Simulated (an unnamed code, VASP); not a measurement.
**YSb2 in VASP and in the unnamed code**

INCAR

```
ALGO = Normal
EDIFF = 1E-6
ENCUT = 520
GGA = PS
ISIF = 2
ISMEAR = 0
LASPH = True
LCHARG = False
LREAL = False
LWAVE = False
NBANDS = 18
NELM = 100
PREC = Accurate
SIGMA = 0.1
```

The input KPOINTS:

```
k-points
0
Gamma
  14 14 6
```

File POSCAR:

```
YSb2
1.0
    1.8498878580     -3.3467500617      0.0000000000
    1.8498878580      3.3467500617      0.0000000000
    0.0000000000      0.0000000000      7.1322889850
Y Sb
1 2
Direct
    0.0000000000      0.0000000000      0.0000000000
    0.5000000000      0.0000000000      0.6639884907
    0.0000000000      0.5000000000      0.3360115093
```

Input for the unnamed code:

```yaml
crystal:
  lattice:
    - [1.849887858, -3.3467500617, 0.0]
    - [1.849887858, 3.3467500617, 0.0]
    - [0.0, 0.0, 7.132288985]
  atoms:
    - { symbol: "Y", position: [0.0, 0.0, 0.0] }
    - { symbol: Sb, position: [0.5, 0.0, 0.6639884907] }
    - { symbol: Sb, position: [0.0, 0.5, 0.3360115093] }
basis:
  ecutwfc: 420
kpoints:
  mp_grid: { grid: [14, 14, 6] }
hamiltonian:
  xc: pbesol
scf:
  occupations: { method: gaussian, width: 0.1 }
output:
  forces: true
  stress: true
  eigenvalues: true
  populations: true
```

Alike in both runs: task single point; functional PBEsol; k mesh 14 × 14 × 6; occupations gaussian, width 0.1 eV; no spin polarisation.

|  | VASP | unnamed code |
| --- | --- | --- |
| version | VASP 6.6.1 | unnamed code |
| potentials or method | VASP PAW PBE potentials, release 64 (Y_sv, Sb) | scalar-relativistic, plane waves, PAW |
| plane-wave cutoff (eV) | 520 | 420 |
| valence electrons in the cell | 21 | 41 |

|  | VASP | unnamed code | unnamed code less VASP |
| --- | --- | --- | --- |
| gap on the k mesh at the Fermi level (eV) | none | none | - |
| pressure (GPa) | -2.7 | -2.7 | -0.03 |
| traceless stress, the component that is largest in VASP (GPa) | -0.62 | -0.56 | +0.066 |
| rms of the force components (eV/Å) | 0.225 | 0.218 | -0.0075 |

VASP's potentials were made for PBE, not for PBEsol. Atom by atom the forces differ by 0.007 eV/Å (rms over components). A gap of «none» marks a metal or a gap that the smearing closes. VASP's potentials hold 21 valence electrons a cell and the unnamed code's 41, so a difference there can come from the potentials and not from the codes.

Spin-orbit coupling is off throughout.

Time and hardware:

- unnamed code: 35 s of wall time on 1 thread (processor not recorded), started by `dft run input.yaml --threads 1 --pin off --max-ram 1331MiB --backend cpu --events-out ev --progress --plain --runs-dir out`.

Each time is that of a single run on a shared host, so it is rough. A time includes anything else that the run computed. The unnamed code was a development build.
